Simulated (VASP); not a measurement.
Wanted: the native input for a VASP 6.6.1 run.

| Property | Result |
| --- | --- |
| Task | single point |
| Functional | LDA |
| Potentials or basis | VASP PAW LDA potentials, release 64 (I, Mg) |
| Cutoff | 520 eV |
| k mesh | 8 × 8 × 4 |
| Occupations | fermi-dirac, width 0.05 eV |
| Spin | no spin polarisation |
| Dipole correction | no |
| Further INCAR settings | ALGO = Normal; EDIFF = 1e-06; NBANDS = 15 |

The structure of MgI2 lies in POSCAR:

```
MgI2
1.0
    4.1122139279      0.0000000000      0.0000000000
   -2.0561069639      3.5612817274      0.0000000000
    0.0000000000      0.0000000000      6.8338241120
I Mg
2 1
Direct
    0.6666666667      0.3333333333      0.7500000000
    0.3333333333      0.6666666667      0.2500000000
    0.0000000000      0.0000000000      0.0000000000
```

The input as run:

INCAR

```
SYSTEM = MgI2
  PREC = Accurate
  ENCUT = 520
  EDIFF = 1E-6
  ISMEAR = -1
  SIGMA = 0.05
  LREAL = .FALSE.
  LASPH = .TRUE.
  NELM = 60
  ALGO = Normal
  ISIF = 2
  LWAVE = .FALSE.
  LCHARG = .TRUE.
  LELF = .TRUE.
  LVHAR = .TRUE.
  NBANDS = 15
```

KPOINTS

```
regular mesh
0
G
  8 8 4
  0 0 0
```

Potentials or basis: VASP PAW LDA potentials, release 64 (I, Mg).

Command:

```bash
$ cat potpaw_LDA.64/I/POTCAR potpaw_LDA.64/Mg/POTCAR > POTCAR
$ mpirun -np 1 vasp_std > vasp.out
```

It gave:

```yaml
Pressure: -1.6 GPa
Largest_force: 0.304 eV/Å
Band_gap_on_the_k_mesh: 3.34 eV (least direct gap 3.46 eV)
```

Caveat: spin-orbit coupling is left out, which moves the levels of the heavy elements.

Run time: 38 s on 1 thread of Intel(R) Xeon(R) Platinum 8259CL CPU @ 2.50GHz (Skylake/Cascade Lake), on a shared host, peak memory 0.21 GiB.
